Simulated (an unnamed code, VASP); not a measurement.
## One calculation of Ga, two programs

```
Ga
1.0
     2.98517    0.00000    0.00000
    -1.49259    2.58524    0.00000
     0.00000    0.00000    4.95110
Ga
2
Direct
  0.66667 0.33333 0.25000
  0.33333 0.66667 0.75000
```

Alike in both runs: functional PBE; k mesh 24 × 24 × 12; occupations fermi-dirac, width 0.15 eV; no spin polarisation.

The unnamed code relaxed the structure, and its values are those at the end. VASP's run is a single point on that final structure, the one shown.

|  | VASP | unnamed code |
| --- | --- | --- |
| version | VASP 6.6.1 | unnamed code |
| potentials or method | VASP PAW PBE potentials, release 64 (Ga_d) | scalar-relativistic, plane waves, PAW |
| plane-wave cutoff (eV) | 520 | 420 |
| valence electrons in the cell | 26 | 26 |

```csv
,VASP,unnamed code,unnamed code less VASP
gap on the k mesh at the Fermi level (eV),none,none,-
pressure (GPa),0.1,0.0,-0.07
```

A gap of «none» marks a metal or a gap that the smearing closes.

Run times:

- unnamed code: 102 s of wall time on 1 thread of an Arm Neoverse V2, started by `dft run input.yaml --threads 1 --pin off --max-ram 2560MiB --backend cpu --events-out ev --progress --plain --runs-dir out`.

Each run was timed once on a host shared with other jobs, which can slow it. The unnamed code's time covers its whole relaxation, of 6 steps. The unnamed code was a development build. These times show the scale of the cost.
